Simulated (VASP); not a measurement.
# BP in VASP: a series of runs

BP is run at these levels: r2SCAN, PBE; tasks: single point.

All numbers are computed with VASP 6.6.1; they aren't measurements. Logs are shortened: lines on timing, memory, paths and dates and some standing lists are left out, and cuts for length are marked.

### 1 The cell of the first run

The cell holds a slab with vacuum, 2 atoms: a = 3.204 Å, b = 3.204 Å, c = 24.600 Å, α = 90.00°, β = 90.00°, γ = 120.00°.

### 2 Single point, r2SCAN

File POSCAR:

```
BP
1.0
    3.2037500377      0.0000000000      0.0000000000
   -1.6018750188      2.7745289200      0.0000000000
    0.0000000000      0.0000000000     24.6000000000
B P
1 1
Direct
    0.3333333333      0.6666666667      0.3333333333
    0.6666666667      0.3333333333      0.3333333333
```

File INCAR.step1:

```
SYSTEM = BP
PREC = Accurate
ENCUT = 460
ISMEAR = 0
SIGMA = 0.01
LREAL = .False.
LASPH = .True.
NELM = 120
LDIPOL = .True.
IDIPOL = 3
DIPOL = 0.5 0.5 0.333
NBANDS = 11
GGA = PE
ALGO = Normal
EDIFF = 1E-5
LWAVE = .True.
LCHARG = .False.
GGA_COMPAT = .False.
NELMDL = -8
```

File INCAR.step2:

```
SYSTEM = BP
PREC = Accurate
ENCUT = 460
EDIFF = 1E-6
ISMEAR = 0
SIGMA = 0.01
LREAL = .False.
LASPH = .True.
NELM = 120
ALGO = Normal
ISIF = 2
LWAVE = .False.
LCHARG = .True.
LDIPOL = .True.
IDIPOL = 3
DIPOL = 0.5 0.5 0.333
METAGGA = R2SCAN
LMIXTAU = .True.
LELF = .True.
LVHAR = .True.
LVACPOTAV = .True.
NBANDS = 11
ISTART = 1
GGA_COMPAT = .False.
```

File KPOINTS:

```
Automatic mesh
0
Gamma
  9 9 1
  0 0 0
```

Potentials or basis: VASP PAW PBE potentials, release 64 (B, P).

On the command line:

```
cat potpaw_PBE.64/B/POTCAR potpaw_PBE.64/P/POTCAR > POTCAR
cp INCAR.step1 INCAR
mpirun -np 1 vasp_std > vasp.out
cp INCAR.step2 INCAR
mpirun -np 1 vasp_std > vasp.out
```

OUTCAR:

```text
SYSTEM = BP
   PREC = Accurate
   ENCUT = 460
   EDIFF = 1E-6
   ISMEAR = 0
   LREAL = .False.
   LASPH = .True.
   NELM = 120
   ISIF = 2
   METAGGA = R2SCAN
   ISTART = 1

 ion  position               nearest neighbor table
   1  0.333  0.667  0.333-   2 1.85   2 1.85   2 1.85
   2  0.667  0.333  0.333-   1 1.85   1 1.85   1 1.85

  LATTYP: Found a hexagonal cell.
 ALAT       =     3.2037500377
 C/A-ratio  =     7.6785016654

  Lattice vectors:

 A1 = (   3.2037500377,   0.0000000000,   0.0000000000)
 A2 = (  -1.6018750188,   2.7745289200,   0.0000000000)
 A3 = (   0.0000000000,   0.0000000000,  24.6000000000)

Analysis of symmetry for initial positions (statically):
=====================================================================
 Subroutine PRICEL returns:
 Original cell was already a primitive cell.

 Routine SETGRP: Setting up the symmetry group for a
 hexagonal supercell.

 Subroutine GETGRP returns: Found 12 space group operations
 (whereof  6 operations were pure point group operations)
 out of a pool of 24 trial point group operations.

The static configuration has the point symmetry C_3v.
 The point group associated with its full space group is D_3h.

Analysis of symmetry for dynamics (positions and initial velocities):
=====================================================================
 Subroutine PRICEL returns:
 Original cell was already a primitive cell.

 Routine SETGRP: Setting up the symmetry group for a
 hexagonal supercell.

 Subroutine GETGRP returns: Found 12 space group operations
 (whereof  6 operations were pure point group operations)
 out of a pool of 24 trial point group operations.

The dynamic configuration has the point symmetry C_3v.
 The point group associated with its full space group is D_3h.

 Subroutine INISYM returns: Found 12 space group operations
 (whereof  6 operations are pure point group operations),
 and found     1 'primitive' translations

----------------------------------------------------------------------------------------

                                     Primitive cell

  volume of cell :     218.6669

  direct lattice vectors                    reciprocal lattice vectors
     3.203750038  0.000000000  0.000000000     0.312134214  0.180210772  0.000000000
[... 81 lines left out ...]
   POTIM  = 0.5000    time-step for ionic-motion
   TEBEG  =    0.0;   TEEND  =   0.0 temperature during run
   PSTRESS=    0.0 pullay stress
   NELECT =       8.0000    total number of electrons
   NUPDOWN=      -1.0000    fix difference up-down
   EMIN   =  10.00;   EMAX   =-10.00  energy-range for DOS
   EFERMI =   0.00;   METHOD = LEGACY
   ISMEAR =     0;   SIGMA  =   0.01  broadening in eV -4-tet -1-fermi 0-gaus
   EFERMI_NEDOS =   21; number of points for ismear=-14 and -15
   IALGO  =     38    algorithm
   IMIX   =      4    mixing-type and parameters
     AMIX     =   0.40;   BMIX     =  1.00
     AMIX_MAG =   1.60;   BMIX_MAG =  1.00
  volume/ion in A,a.u.               =     109.33       737.82
  Fermi-wavevector in a.u.,A,eV,Ry     =   0.543472  1.027013  4.018641  0.295362
  Thomas-Fermi vector in A             =   1.571964
   LORBIT       =      0    0 simple, 1 ext, 2 COOP (PROOUT), +10 PAW based schemes
   METAGGA = R2SCAN    functional components
   LHFCALC =     F    Hartree Fock is set to
   AEXX    =    0.0000 exact exchange contribution
   IVDW    =     0    specifies the selected vdW correction
   LEPSILON=     F    determine dielectric tensor
   LRPA    =     F    only Hartree local field effects (RPA)
 non-spin polarized calculation
 Gauss-broadening in eV      SIGMA  =   0.01
  energy-cutoff  :      460.00
  volume of cell :      218.67
 maximum number of plane-waves:      4971
 NGX is ok and might be reduce to    24
   NGX = 11   NGY = 11   NGZ = 87

 dipolmoment           0.000000      0.000000      0.000000 electrons x Angstroem

 number of electron       8.0000001 magnetization

 dipolmoment           0.000000      0.000000     -0.000004 electrons x Angstroem

 Free energy of the ion-electron system (eV)
  ---------------------------------------------------
  ext. energy  EPLUGINS =         0.00000000
  ---------------------------------------------------
  free energy    TOTEN  =       -16.47647864 eV

  energy without entropy =      -16.47647864  energy(sigma->0) =      -16.47647864

 E-fermi :  -3.8925     XC(G=0):  -1.7219

 val. band max:       -3.9396148687   @ k =   0.3333   0.3333   0.0000
 cond. band min:      -2.8383018198   @ k =   0.3333   0.3333   0.0000
 fundamental gap:      1.1013130490
 Fermi energy:        -3.8925218474

 k-point     1 :       0.0000    0.0000    0.0000
  band No.  band energies     occupation
      1     -18.3924      2.00000
      2      -8.3264      2.00000
      3      -5.6890      2.00000
      4      -5.6890      2.00000
      5       0.2375      0.00000
      6       1.0744      0.00000
      7       1.0744      0.00000
      8       1.3430      0.00000
      9       1.4122      0.00000
     10       2.1102      0.00000
     11       2.1109      0.00000
[... 141 lines left out ...]
 k-point    12 :       0.3333    0.3333    0.0000
  band No.  band energies     occupation
      1     -14.6724      2.00000
      2     -12.3906      2.00000
      3     -10.5243      2.00000
      4      -3.9396      2.00000
      5      -2.8383      0.00000
      6       2.8606      0.00000
      7       3.9115      0.00000
      8       5.1244      0.00000
      9       6.4262      0.00000
     10       7.3722      0.00000
     11       7.5195      0.00000

------------------------ aborting loop because EDIFF is reached ----------------------------------------

  FORCE on cell =-STRESS in cart. coord.  units (eV):
  Direction    XX          YY          ZZ          XY          YZ          ZX
  --------------------------------------------------------------------------------------
  -------------------------------------------------------------------------------------
  Total       -0.1009862     -0.1009862     -0.0084127     -0.0000000      0.0000000     -0.0000000
  in kB       -0.7399280     -0.7399280     -0.0616402     -0.0000000      0.0000000     -0.0000000
  external PRESSURE =      -0.5138321 kB  Pullay stress =       0.0000000 kB

 VOLUME and BASIS-vectors are now :
 -----------------------------------------------------------------------------
  energy-cutoff  :      460.00
  volume of cell :      218.67
      direct lattice vectors                 reciprocal lattice vectors
     3.203750038  0.000000000  0.000000000     0.312134214  0.180210772  0.000000000
    -1.601875019  2.774528920  0.000000000     0.000000000  0.360421545  0.000000000
     0.000000000  0.000000000 24.600000000     0.000000000  0.000000000  0.040650407

 POSITION                                       TOTAL-FORCE (eV/Angst)
 -----------------------------------------------------------------------------------
     -0.00000      1.84969      8.20000        -0.000000      0.000000     -0.000000
      1.60188      0.92484      8.20000         0.000000     -0.000000      0.000000
 -----------------------------------------------------------------------------------
    total drift:                               -0.000000      0.000000     -0.000026

  FREE ENERGIE OF THE ION-ELECTRON SYSTEM (eV)
  ---------------------------------------------------
  free  energy   TOTEN  =       -16.4764786358 eV

  energy  without entropy=      -16.4764786358  energy(sigma->0) =      -16.47647864

 vacuum level on the upper side and lower side of the slab         1.318         1.318
```

OSZICAR.step1:

```text
N       E                     dE             d eps       ncg     rms          rms(c)
DAV:   1     0.464301306880E+02    0.46430E+02   -0.23240E+03   264   0.424E+02
DAV:   2    -0.881949453469E+01   -0.55250E+02   -0.49126E+02   356   0.890E+01
DAV:   3    -0.129761791971E+02   -0.41567E+01   -0.41510E+01   362   0.326E+01
[... 14 lines left out ...]
DAV:  18    -0.121693314917E+02   -0.27493E-03   -0.25067E-05   320   0.172E-02    0.396E-03
DAV:  19    -0.121694704728E+02   -0.13898E-03   -0.11840E-05   321   0.107E-02    0.308E-03
DAV:  20    -0.121695362880E+02   -0.65815E-04   -0.58335E-06   342   0.736E-03    0.104E-03
DAV:  21    -0.121695465426E+02   -0.10255E-04   -0.45722E-07   367   0.234E-03    0.106E-03
DAV:  22    -0.121695539064E+02   -0.73638E-05   -0.23743E-07   331   0.155E-03
   1 F= -.12169554E+02 E0= -.12169554E+02  d E =-.171343E-24
```

It took 3.1 min on 1 thread of Intel Xeon 8481C, shared host; peak memory 0.34 GiB.

Results:

| Property | Result |
| --- | --- |
| Free energy | -16.4765 eV |
| Band gap on the k mesh | 1.10 eV |

Caveat: the PAW data sets were made with another functional, which shifts forces and pressure a little.

### 3 Single point, PBE, non-collinear spin, zero start, spin-orbit coupling

File INCAR:

```
SYSTEM = BP
PREC     = Accurate       ! precision mode
ENCUT    = 420            ! plane-wave cutoff, eV
EDIFF    = 1E-6           ! SCF threshold, eV
ISMEAR   = 0              ! smearing method
SIGMA    = 0.01           ! smearing width, eV
LREAL    = .False.        ! projectors in reciprocal space
LASPH    = .True.         ! aspherical terms in the spheres
NELM     = 200            ! most SCF steps
ALGO     = Normal         ! electronic algorithm
ISIF     = 2              ! what is computed and relaxed
LWAVE    = .False.        ! write WAVECAR
LCHARG   = .True.         ! write CHGCAR
MAGMOM   = 0 0 0 0 0 0    ! initial moments
LORBIT   = 11             ! projections on sites
LSORBIT  = .True.         ! spin-orbit coupling
GGA_COMPAT= .False.      
LORBMOM  = .True.       
LDIPOL   = .True.       
IDIPOL   = 3            
DIPOL    = 0.5 0.5 0.333
GGA      = PE             ! functional
LVHAR    = .True.       
LVACPOTAV= .True.       
NBANDS   = 20             ! bands
NELMDL   = -8
```

KPOINTS is that of step 2.

POSCAR is that of step 2.

Potentials or basis: VASP PAW PBE potentials, release 64 (B, P).

On the command line:

```
cat potpaw_PBE.64/B/POTCAR potpaw_PBE.64/P/POTCAR > POTCAR
mpirun -np 1 vasp_ncl > vasp.out
```

It took 5.7 min on 1 thread of Intel Xeon (Emerald Rapids), shared host; peak memory 0.73 GiB.

It converged, with:

| Quantity | Value |
| --- | --- |
| Free energy | -12.1699 eV |
| Net moment | 0.00 μB per cell |
| Valence electrons inside the program's atomic spheres | B 1.96; P 2.62 |

Moments on the atoms (μB; x, y, z):
```
B   0.00 0.00 0.00
P   0.00 0.00 0.00
```
